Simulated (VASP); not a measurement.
# InAs in VASP: a series of runs

InAs is run at these levels: PBE+D3(BJ); tasks: single point.

Everything below comes from runs of VASP 6.6.1. Logs are shortened: lines on timing, memory, paths and dates and some standing lists are left out, and cuts for length are marked.

## (1) The cell of the first run

The cell holds a slab with vacuum, 4 atoms: a = 4.335 Å, b = 4.335 Å, c = 18.839 Å, α = 90.00°, β = 90.00°, γ = 120.00°.

## (2) Single point, PBE+D3(BJ)

INCAR reads:

```
SYSTEM = InAs
PREC = Accurate
ENCUT = 400
EDIFF = 1E-6
ISMEAR = 0
SIGMA = 0.05
LREAL = .FALSE.
LASPH = .TRUE.
NELM = 120
ALGO = Normal
ISIF = 2
LWAVE = .FALSE.
LCHARG = .FALSE.
LDIPOL = .TRUE.
IDIPOL = 3
DIPOL = 0.5 0.5 0.390
GGA = PE
IVDW = 12
NBANDS = 26
GGA_COMPAT = .FALSE.
NELMDL = -8
```

KPOINTS reads:

```
regular mesh
0
G
  6 6 1
  0 0 0
```

POSCAR reads:

```
InAs
1.0
    4.3353547912      0.0000000000      0.0000000000
   -2.1676773956      3.7545273836      0.0000000000
    0.0000000000      0.0000000000     18.8390652132
In As
2 2
Direct
    0.3333333333      0.6666666667      0.2744049425
    0.2222222222      1.4444444444      0.5403168946
    0.6666666667      0.3333333333      0.2388653550
    0.5555555556      1.1111111111      0.5047773071
```

Potentials or basis: VASP PAW PBE potentials, release 64 (In_d, As).

The run is started by

```console
$ cat potpaw_PBE.64/In_d/POTCAR potpaw_PBE.64/As/POTCAR > POTCAR
$ mpirun -np 1 vasp_std > vasp.out
```

OUTCAR:

```text
SYSTEM = InAs
   PREC = Accurate
   ENCUT = 400
   EDIFF = 1E-6
   ISMEAR = 0
   LREAL = .FALSE.
   LASPH = .TRUE.
   NELM = 120
   ISIF = 2
   GGA = PE
   IVDW = 12
   NELMDL = -8
 IVDW          = 12

 ion  position               nearest neighbor table
   1  0.333  0.667  0.274-   3 2.59   3 2.59   3 2.59
   2  0.222  0.444  0.540-   4 2.59   4 2.59   4 2.59
   3  0.667  0.333  0.239-   1 2.59   1 2.59   1 2.59
   4  0.556  0.111  0.505-   2 2.59   2 2.59   2 2.59

  LATTYP: Found a hexagonal cell.
 ALAT       =     4.3353547912
 C/A-ratio  =     4.3454494777

  Lattice vectors:

 A1 = (   4.3353547912,   0.0000000000,   0.0000000000)
 A2 = (  -2.1676773956,   3.7545273836,   0.0000000000)
 A3 = (   0.0000000000,   0.0000000000,  18.8390652132)

Analysis of symmetry for initial positions (statically):
=====================================================================
 Subroutine PRICEL returns:
 Original cell was already a primitive cell.

 Routine SETGRP: Setting up the symmetry group for a
 hexagonal supercell.

 Subroutine GETGRP returns: Found  2 space group operations
 (whereof  2 operations were pure point group operations)
 out of a pool of 24 trial point group operations.

The static configuration has the point symmetry C_1h.

Analysis of symmetry for dynamics (positions and initial velocities):
=====================================================================
 Subroutine PRICEL returns:
 Original cell was already a primitive cell.

 Routine SETGRP: Setting up the symmetry group for a
 hexagonal supercell.

 Subroutine GETGRP returns: Found  2 space group operations
 (whereof  2 operations were pure point group operations)
 out of a pool of 24 trial point group operations.

The dynamic configuration has the point symmetry C_1h.

 Subroutine INISYM returns: Found  2 space group operations
 (whereof  2 operations are pure point group operations),
 and found     1 'primitive' translations

----------------------------------------------------------------------------------------

                                     Primitive cell

  volume of cell :     306.6474

  direct lattice vectors                    reciprocal lattice vectors
     4.335354791  0.000000000  0.000000000     0.230661629  0.133172554  0.000000000
    -2.167677396  3.754527384  0.000000000     0.000000000  0.266345108  0.000000000
     0.000000000  0.000000000 18.839065213     0.000000000  0.000000000  0.053081190

  length of vectors
     4.335354791  4.335354791 18.839065213     0.266345108  0.266345108  0.053081190

  position of ions in fractional coordinates (direct lattice)
     0.333333333  0.666666667  0.274404942
     0.222222222  0.444444444  0.540316895
     0.666666667  0.333333333  0.238865355
     0.555555556  0.111111111  0.504777307

  ion indices of the primitive-cell ions
   primitive index   ion index
                 1           1
                 2           2
                 3           3
                 4           4

----------------------------------------------------------------------------------------

 KPOINTS: regular mesh

Automatic generation of k-mesh.
 Grid dimensions read from file:
 generate k-points for:    6    6    1

 Generating k-lattice:

  Cartesian coordinates                     Fractional coordinates (reciprocal lattice)
     0.038443605  0.022195426  0.000000000     0.166666667 -0.000000000  0.000000000
     0.000000000  0.044390851  0.000000000     0.000000000  0.166666667  0.000000000
     0.000000000  0.000000000  0.053081190     0.000000000  0.000000000  1.000000000

  Length of vectors
     0.044390851  0.044390851  0.053081190

  Shift w.r.t. Gamma in fractional coordinates (k-lattice)
     0.000000000  0.000000000  0.000000000

 Subroutine IBZKPT returns following result:
 ===========================================

 Found     13 irreducible k-points:

 Following reciprocal coordinates:
            Coordinates               Weight
  0.000000  0.000000  0.000000      1.000000
  0.166667  0.000000  0.000000      4.000000
  0.000000  0.166667  0.000000      2.000000
  0.333333  0.000000  0.000000      4.000000
  0.000000  0.333333  0.000000      2.000000
  0.500000  0.000000  0.000000      2.000000
  0.000000  0.500000  0.000000      1.000000
  0.166667  0.166667  0.000000      4.000000
 -0.333333  0.166667  0.000000      2.000000
  0.333333  0.166667  0.000000      4.000000
 -0.166667  0.500000  0.000000      4.000000
  0.500000  0.333333  0.000000      4.000000
  0.333333  0.333333  0.000000      2.000000
   k-points           NKPTS =     13   k-points in BZ     NKDIM =     13   number of bands    NBANDS=     26
   number of dos      NEDOS =    301   number of ions     NIONS =      4
   total plane-waves  NPLWV =  98784
   dimension x,y,z NGX =    28 NGY =   28 NGZ =  126
   dimension x,y,z NGXF=    56 NGYF=   56 NGZF=  252
   ions per type =               2   2
   NGX,Y,Z   is equivalent  to a cutoff of  10.74, 10.74, 11.12 a.u.
   NGXF,Y,Z  is equivalent  to a cutoff of  21.47, 21.47, 22.24 a.u.
 SYSTEM =  InAs
   PREC   = accura    normal or accurate (medium, high low for compatibility)
   ISTART =      0    job   : 0-new  1-cont  2-samecut
   ICHARG =      2    charge: 1-file 2-atom 10-const
   ISPIN  =      1    spin polarized calculation?
   LNONCOLLINEAR =      F non collinear calculations
   LSORBIT =      F    spin-orbit coupling
   LASPH  =      T    aspherical Exc in radial PAW
   ENCUT  =  400.0 eV  29.40 Ry    5.42 a.u.   7.07  7.07 30.72*2*pi/ulx,y,z
   NELM   =    120;   NELMIN=  2; NELMDL= -8     # of ELM steps
   EDIFF  = 0.1E-05   stopping-criterion for ELM
   LREAL  =      F    real-space projection
   EDIFFG = 0.1E-04   stopping-criterion for IOM
   NSW    =      0    number of steps for IOM
   IBRION =     -1    ionic relax: 0-MD 1-quasi-New 2-CG
   NFREE  =      0    steps in history (QN), initial steepest desc. (CG)
   ISIF   =      2    stress and relaxation
   ISYM   =      2    0-nonsym 1-usesym 2-fastsym
   POTIM  = 0.5000    time-step for ionic-motion
   TEBEG  =    0.0;   TEEND  =   0.0 temperature during run
   PSTRESS=    0.0 pullay stress
   NELECT =      36.0000    total number of electrons
   NUPDOWN=      -1.0000    fix difference up-down
   EMIN   =  10.00;   EMAX   =-10.00  energy-range for DOS
   EFERMI =   0.00;   METHOD = LEGACY
   ISMEAR =     0;   SIGMA  =   0.05  broadening in eV -4-tet -1-fermi 0-gaus
   EFERMI_NEDOS =   21; number of points for ismear=-14 and -15
   IALGO  =     38    algorithm
   IMIX   =      4    mixing-type and parameters
     AMIX     =   0.40;   BMIX     =  1.00
     AMIX_MAG =   1.60;   BMIX_MAG =  1.00
  volume/ion in A,a.u.               =      76.66       517.34
  Fermi-wavevector in a.u.,A,eV,Ry     =   0.801609  1.514821  8.742790  0.642577
  Thomas-Fermi vector in A             =   1.909129
   LORBIT       =      0    0 simple, 1 ext, 2 COOP (PROOUT), +10 PAW based schemes
   GGA     = PE    functional components
   LHFCALC =     F    Hartree Fock is set to
   AEXX    =    0.0000 exact exchange contribution
   IVDW    =    12    specifies the selected vdW correction
   LEPSILON=     F    determine dielectric tensor
   LRPA    =     F    only Hartree local field effects (RPA)
 non-spin polarized calculation
 Gauss-broadening in eV      SIGMA  =   0.05
  energy-cutoff  :      400.00
  volume of cell :      306.65
 maximum number of plane-waves:      5613
   NGX = 15   NGY = 15   NGZ = 61

 number of electron      36.0000002 magnetization

 dipolmoment           0.000000      0.000000     -0.154118 electrons x Angstroem

 Free energy of the ion-electron system (eV)
  ---------------------------------------------------
  ext. energy  EPLUGINS =         0.00000000
  ---------------------------------------------------
  free energy    TOTEN  =       -13.82050244 eV

  energy without entropy =      -13.81944768  energy(sigma->0) =      -13.81997506

 E-fermi :  -1.3081     XC(G=0):  -4.2386

 val. band max:       -1.3658642291   @ k =   0.0000   0.0000   0.0000
 cond. band min:      -1.2704789933   @ k =   0.0000   0.0000   0.0000
 fundamental gap:      0.0953852359
 Fermi energy:        -1.3080876783

 k-point     1 :       0.0000    0.0000    0.0000
  band No.  band energies     occupation
      1     -16.2110      2.00000
      2     -16.0971      2.00000
      3     -16.0964      2.00000
      4     -16.0118      2.00000
      5     -16.0103      2.00000
      6     -15.4557      2.00000
[... 18 lines left out ...]
     25       2.9799      0.00000
     26       3.6287      0.00000

 k-point     2 :       0.1667    0.0000    0.0000
  band No.  band energies     occupation
      1     -16.2067      2.00000
      2     -16.1060      2.00000
      3     -16.0922      2.00000
      4     -16.0156      2.00000
      5     -16.0021      2.00000
      6     -15.4516      2.00000
[... 18 lines left out ...]
     25       3.4566      0.00000
     26       3.6481      0.00000

 k-point     3 :       0.0000    0.1667    0.0000
  band No.  band energies     occupation
      1     -16.2070      2.00000
      2     -16.1062      2.00000
      3     -16.0918      2.00000
      4     -16.0145      2.00000
      5     -16.0031      2.00000
      6     -15.4517      2.00000
[... 253 lines left out ...]
 k-point    12 :       0.5000    0.3333    0.0000
  band No.  band energies     occupation
      1     -16.2095      2.00000
      2     -16.1138      2.00000
      3     -16.0876      2.00000
      4     -16.0239      2.00000
      5     -15.9755      2.00000
      6     -15.4547      2.00000
[... 18 lines left out ...]
     25       4.6434      0.00000
     26       4.7043      0.00000

 k-point    13 :       0.3333    0.3333    0.0000
  band No.  band energies     occupation
      1     -16.2053      2.00000
      2     -16.1141      2.00000
      3     -16.0900      2.00000
      4     -16.0216      2.00000
      5     -15.9780      2.00000
      6     -15.4503      2.00000
[... 18 lines left out ...]
     25       4.3745      0.00000
     26       5.0049      0.00000

------------------------ aborting loop because EDIFF is reached ----------------------------------------

 vacuum level on the upper side and lower side of the slab       (xc-potential included)        -0.867         0.767

 Edisp (eV)   -0.67010

 E8    (eV) :    -0.3170

  FORCE on cell =-STRESS in cart. coord.  units (eV):
  Direction    XX          YY          ZZ          XY          YZ          ZX
  --------------------------------------------------------------------------------------
  -------------------------------------------------------------------------------------
  Total      -0.02356    -0.04763    -0.46697     0.00000    -0.11636     0.00000
  in kB      -0.12308    -0.24883    -2.43981     0.00000    -0.60797     0.00000
  external pressure =       -0.94 kB  Pullay stress =        0.00 kB

 VOLUME and BASIS-vectors are now :
 -----------------------------------------------------------------------------
  energy-cutoff  :      400.00
  volume of cell :      306.65
      direct lattice vectors                 reciprocal lattice vectors
     4.335354791  0.000000000  0.000000000     0.230661629  0.133172554  0.000000000
    -2.167677396  3.754527384  0.000000000     0.000000000  0.266345108  0.000000000
     0.000000000  0.000000000 18.839065213     0.000000000  0.000000000  0.053081190

 POSITION                                       TOTAL-FORCE (eV/Angst)
 -----------------------------------------------------------------------------------
     -0.00000      2.50302      5.16953         0.000000      0.007769      0.106845
      0.00000      1.66868     10.17907         0.000000      0.008884     -0.015846
      2.16768      1.25151      4.50000        -0.000000      0.017538     -0.010752
      2.16768      0.41717      9.50953        -0.000000     -0.034191     -0.080247
 -----------------------------------------------------------------------------------
    total drift:                                0.000001      0.000133     -0.001777

  FREE ENERGIE OF THE ION-ELECTRON SYSTEM (eV)
  ---------------------------------------------------
  free  energy   TOTEN  =       -14.4906056957 eV

  energy  without entropy=      -14.4895509363  energy(sigma->0) =      -14.49007832

 vacuum level on the upper side and lower side of the slab         2.316         4.055
```

Wall time 63 s (1 thread of AMD EPYC 9R45 (Zen 5), shared host); peak memory 0.3 GiB.

Results:

```
Free energy                : -14.4906 eV
Largest force              : 0.107 eV/Å
Band gap on the k mesh     : 0.10 eV, direct
Dispersion energy per atom : -0.168 eV
```

Forces in eV/Å, atoms in the order of the input:
```
In   0.000  0.008  0.107
In   0.000  0.009 -0.016
As   0.000  0.018 -0.011
As   0.000 -0.034 -0.080
```

Levels at points of the mesh, in eV from the valence-band top:
```
           k point  band 14  band 15  band 16  band 17  band 18  band 19  band 20  band 21  band 22  band 23
(0.00, 0.00, 0.00)    -2.25    -0.77    -0.76     0.00     0.00     0.10     0.85     2.41     3.74     4.22
(0.50, 0.00, 0.00)    -5.01    -2.00    -1.30    -1.23    -0.43     0.92     1.61     2.06     2.76     5.01
(0.00, 0.50, 0.00)    -5.01    -2.00    -1.27    -1.24    -0.45     0.83     1.74     2.01     2.78     4.96
```

Caveat: spin-orbit coupling is left out, which moves the levels of the heavy elements.

## (3) Single point, PBE+D3(BJ)

INCAR reads:

```
  PREC = Accurate
  ENCUT = 400
  EDIFF = 1E-6
  ISMEAR = 0
  SIGMA = 0.05
  LREAL = False
  LASPH = True
  NELM = 120
  ALGO = Normal
  ISIF = 2
  LWAVE = False
  LCHARG = True
  LDIPOL = True
  IDIPOL = 3
  DIPOL = 0.5 0.5 0.390
  GGA = PE
  IVDW = 12
  LELF = True
  LVHAR = True
  LVACPOTAV = True
  NBANDS = 26
  GGA_COMPAT = False
  NELMDL = -8
```

KPOINTS reads:

```
regular mesh
0
Gamma
  6 6 1
```

POSCAR reads:

```
InAs
1.0
    4.3353547912      0.0000000000      0.0000000000
   -2.1676773956      3.7545273836      0.0000000000
    0.0000000000      0.0000000000     18.8390652132
In As
2 2
Direct
    0.3333333333      0.6666666667      0.2744049425
    0.4444444444      1.2222222222      0.5403168946
    0.6666666667      0.3333333333      0.2388653550
    0.7777777778      0.8888888889      0.5047773071
```

Potentials or basis: VASP PAW PBE potentials, release 64 (In_d, As).

The run is started by

```console
$ cat potpaw_PBE.64/In_d/POTCAR potpaw_PBE.64/As/POTCAR > POTCAR
$ mpirun -np 1 vasp_std > vasp.out
```

Wall time 59 s (1 thread of AMD EPYC 9R45 (Zen 5), shared host); peak memory 0.3 GiB.

Results (log left out):

- Free energy: -14.5039 eV
- Largest force: 0.124 eV/Å
- Band gap on the k mesh: 0.10 eV, direct
- Dispersion energy per atom: -0.168 eV

Forces on the atoms (eV/Å):
```
In   0.009  0.005  0.124
In   0.009  0.005 -0.040
As  -0.001  0.000  0.000
As  -0.017 -0.010 -0.084
```

Levels at points of the mesh, in eV from the valence-band top:
| k point | band 14 | band 15 | band 16 | band 17 | band 18 | band 19 | band 20 | band 21 | band 22 | band 23 |
| --- | --- | --- | --- | --- | --- | --- | --- | --- | --- | --- |
| (0.00, 0.00, 0.00) | -2.24 | -0.77 | -0.77 | 0.00 | 0.00 | 0.10 | 0.85 | 2.39 | 3.73 | 4.21 |
| (0.50, 0.00, 0.00) | -5.01 | -2.01 | -1.30 | -1.24 | -0.43 | 0.86 | 1.73 | 1.97 | 2.77 | 4.95 |
| (0.00, 0.50, 0.00) | -5.01 | -2.01 | -1.28 | -1.23 | -0.48 | 0.87 | 1.75 | 1.98 | 2.80 | 4.95 |

Caveat: spin-orbit coupling is left out, which moves the levels of the heavy elements.

(Continued in part 2 of 2.)
